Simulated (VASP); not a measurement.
Set up this calculation in VASP 6.6.1, as the native input.

```
Task                   : relaxation of cell and atoms
Functional             : PBE
Potentials or basis    : VASP PAW PBE potentials, release 64 (Nd_3, Tl_d, P), 4f in core
Cutoff                 : 500 eV
k mesh                 : 4 × 4 × 2
Occupations            : gaussian, width 0.2 eV
Spin                   : no spin polarisation
Dipole correction      : no
Further INCAR settings : ALGO = Normal; EDIFF = 1e-07; IBRION = 2; EDIFFG = -0.08; NSW = 36; ISIF = 3
```

The structure of NdTl2P3 lies in POSCAR:

```
NdTl2P3
1.0
    4.5744979200      0.0000000000      0.0000000000
   -2.2872489600      3.9616314100      0.0000000000
    0.0000000000      0.0000000000      9.1297770900
Nd Tl P
1 2 3
Direct
    0.0000000000      0.0000000000      0.0000000000
    0.0000000000      0.0000000000      0.6451412400
    0.0000000000      0.0000000000      0.3548587600
    0.6277855800      0.0000000000      0.5000000000
    0.0000000000      0.6277855800      0.5000000000
    0.3722144200      0.3722144200      0.5000000000
```

The cell was generated, and may not be a known phase.

These files were run (other wordings do the same):

INCAR

```
SYSTEM = NdTl2P3
ALGO = Normal
EDIFF = 1E-7
EDIFFG = -0.08
ENCUT = 500
GGA = PE
GGA_COMPAT = .False.
IBRION = 2
ISIF = 3
ISMEAR = 0
LASPH = .True.
LCHARG = .False.
LMAXMIX = 6
LREAL = .False.
LWAVE = .False.
NELM = 200
NELMIN = 4
NSW = 36
PREC = Accurate
SIGMA = 0.2
```

KPOINTS

```
k-points
0
Gamma
  4 4 2
  0 0 0
```

Potentials or basis: VASP PAW PBE potentials, release 64 (Nd_3, Tl_d, P), 4f in core.

The run is started by

```bash
$ cat potpaw_PBE.64/Nd_3/POTCAR potpaw_PBE.64/Tl_d/POTCAR potpaw_PBE.64/P/POTCAR > POTCAR
$ mpirun -np 1 vasp_std > vasp.out
```

It gave:

```json
{"Relaxed volume": "30.70 Å³/atom", "Relaxed cell": "a = 4.361 Å, b = 4.361 Å, c = 11.183 Å, α = 90.00°, β = 90.00°, γ = 120.00°", "Space group after relaxing (to 0.1 Å)": "P-62m (No. 189)", "Energy gained by relaxing": "1878.4 meV/atom", "Ionic steps": "22", "Pressure after relaxing": "0.0 GPa", "Largest force after relaxing": "0.022 eV/Å", "Band gap on the k mesh": "zero (bands 26 and 27 overlap by 0.89 eV)"}
```

Caveat: the k points lie up to 0.42 Å⁻¹ apart in the final cell, too coarse for converged energies and pressures of a metal; a cell axis changed by over 15 % at a fixed basis, so the end point is rough; spin-orbit coupling is left out, which moves the levels of the heavy elements; the 4f electrons are frozen in the core, so they carry no moment and show no levels.

Wall time 17 min on 1 thread of Intel(R) Xeon(R) Platinum 8488C (Sapphire Rapids) (shared host), peak memory 0.32 GiB.
